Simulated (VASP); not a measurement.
# AlH3 (P4_132) in VASP: a series of runs, part 2 of 2

VASP 6.6.1.

**3. Single point, PBE**

File INCAR:

```
PREC = Accurate ; ENCUT = 500
EDIFF = 1E-6 ; ISMEAR = 0
SIGMA = 0.02 ; LREAL = F
LASPH = T ; NELM = 120
ALGO = Normal ; ISIF = 2
LWAVE = F ; LCHARG = T
GGA = PE ; LELF = T
LVHAR = T ; NBANDS = 26
GGA_COMPAT = F
```

File KPOINTS:

```
regular mesh
0
Gamma
  4 4 4
```

File POSCAR:

```
AlH3
1.0
    5.5304131000      0.0000000000      0.0000000000
    0.0000000000      5.5304131000      0.0000000000
    0.0000000000      0.0000000000      5.5304131000
Al H
4 12
Direct
    0.8750000000      0.1250000000      0.6250000000
    0.3750000000      0.3750000000      0.3750000000
    0.1250000000      0.6250000000      0.8750000000
    0.6250000000      0.8750000000      0.1250000000
    0.6250000000      0.2960540000      0.5460540000
    0.1250000000      0.2039460000      0.4539460000
    0.0460540000      0.8750000000      0.7039460000
    0.9539460000      0.3750000000      0.7960540000
    0.7960540000      0.9539460000      0.3750000000
    0.7039460000      0.0460540000      0.8750000000
    0.2039460000      0.4539460000      0.1250000000
    0.2960540000      0.5460540000      0.6250000000
    0.4539460000      0.1250000000      0.2039460000
    0.5460540000      0.6250000000      0.2960540000
    0.8750000000      0.7039460000      0.0460540000
    0.3750000000      0.7960540000      0.9539460000
```

Potentials or basis: VASP PAW PBE potentials, release 64 (Al, H).

Started as:

```console
$ cat potpaw_PBE.64/Al/POTCAR potpaw_PBE.64/H/POTCAR > POTCAR
$ mpirun -np 1 vasp_std > vasp.out
```

OUTCAR:

```text
PREC = Accurate
   ENCUT = 500
   EDIFF = 1E-6
   ISMEAR = 0
   LREAL = F
   LASPH = T
   NELM = 120
   ISIF = 2
   GGA = PE

 ion  position               nearest neighbor table
   1  0.875  0.125  0.625-   5 1.73   6 1.73   7 1.73   8 1.73   9 1.73  10 1.73
   2  0.375  0.375  0.375-   5 1.73   6 1.73  11 1.73  12 1.73  13 1.73  14 1.73
   3  0.125  0.625  0.875-   7 1.73   8 1.73  11 1.73  12 1.73  15 1.73  16 1.73
   4  0.625  0.875  0.125-   9 1.73  10 1.73  13 1.73  14 1.73  15 1.73  16 1.73
   5  0.625  0.296  0.546-   1 1.73   2 1.73
   6  0.125  0.204  0.454-   1 1.73   2 1.73
   7  0.046  0.875  0.704-   1 1.73   3 1.73
   8  0.954  0.375  0.796-   1 1.73   3 1.73
[... 492 lines left out ...]
  in kB       -2.3331056     -2.3331056     -2.3331056     -0.0000000      0.0000000      0.0000000
  external PRESSURE =      -2.3331056 kB  Pullay stress =       0.0000000 kB

 VOLUME and BASIS-vectors are now :
 -----------------------------------------------------------------------------
  energy-cutoff  :      500.00
  volume of cell :      169.15
      direct lattice vectors                 reciprocal lattice vectors
     5.530413100  0.000000000  0.000000000     0.180818319  0.000000000  0.000000000
     0.000000000  5.530413100  0.000000000     0.000000000  0.180818319  0.000000000
     0.000000000  0.000000000  5.530413100     0.000000000  0.000000000  0.180818319

 POSITION                                       TOTAL-FORCE (eV/Angst)
 -----------------------------------------------------------------------------------
      4.83911      0.69130      3.45651         0.000000      0.000000     -0.000000
      2.07390      2.07390      2.07390         0.000000      0.000000     -0.000000
      0.69130      3.45651      4.83911         0.000000      0.000000     -0.000000
      3.45651      4.83911      0.69130         0.000000      0.000000     -0.000000
      3.45651      1.63730      3.01990         0.000000     -0.009354     -0.009354
      0.69130      1.12791      2.51051         0.000000      0.009354      0.009354
[... 8 lines left out ...]
      4.83911      3.89311      0.25470         0.000000      0.009354     -0.009354
      2.07390      4.40251      5.27572         0.000000     -0.009354      0.009354
 -----------------------------------------------------------------------------------
    total drift:                               -0.000000      0.000000     -0.000000

  FREE ENERGIE OF THE ION-ELECTRON SYSTEM (eV)
  ---------------------------------------------------
  free  energy   TOTEN  =       -54.7127178752 eV

  energy  without entropy=      -54.7127178752  energy(sigma->0) =      -54.71271788
```

stdout:

```text
POSCAR found type information on POSCAR AlH
 POSCAR found :  2 types and      16 ions
 scaLAPACK will be used
 LDA part: xc-table for (Slater+PW92), standard interpolation
 POSCAR, INCAR and KPOINTS ok, starting setup
 FFT: planning ... GRIDC
 FFT: planning ... GRID_SOFT
 FFT: planning ... GRID
 WAVECAR not read
 entering main loop
```

Run time: 41 s. Hardware: 1 thread of Intel Xeon (Emerald Rapids), shared host; peak memory 0.24 GiB.

What came out:

| Property | Result |
| --- | --- |
| Free energy | -54.7127 eV |
| Pressure | -0.2 GPa |
| Largest force | 0.013 eV/Å |
| Band gap on the k mesh | 3.48 eV (least direct gap 3.51 eV) |

Forces on the atoms (eV/Å):
```
Al   0.000  0.000  0.000
Al   0.000  0.000  0.000
Al   0.000  0.000  0.000
Al   0.000  0.000  0.000
H    0.000 -0.009 -0.009
H    0.000  0.009  0.009
H   -0.009  0.000  0.009
H    0.009  0.000 -0.009
H   -0.009  0.009  0.000
H    0.009 -0.009  0.000
H    0.009  0.009  0.000
H   -0.009 -0.009  0.000
H    0.009  0.000  0.009
H   -0.009  0.000 -0.009
H    0.000  0.009 -0.009
H    0.000 -0.009  0.009
```

Levels at points of the mesh, in eV from the valence-band top:
```tsv
k point	band 9	band 10	band 11	band 12	band 13	band 14	band 15	band 16
(0.00, 0.00, 0.00)	-1.47	-1.47	-1.00	-1.00	4.52	4.52	4.52	5.45
(0.50, 0.00, 0.00)	-0.94	-0.94	-0.63	-0.63	4.21	4.21	4.41	4.41
(0.50, 0.50, 0.00)	-1.16	-1.16	-0.82	-0.82	4.03	4.03	5.93	5.93
(0.50, 0.50, 0.50)	0.00	0.00	0.00	0.00	5.00	5.00	5.00	5.00
```

A k mesh can miss the band edges.
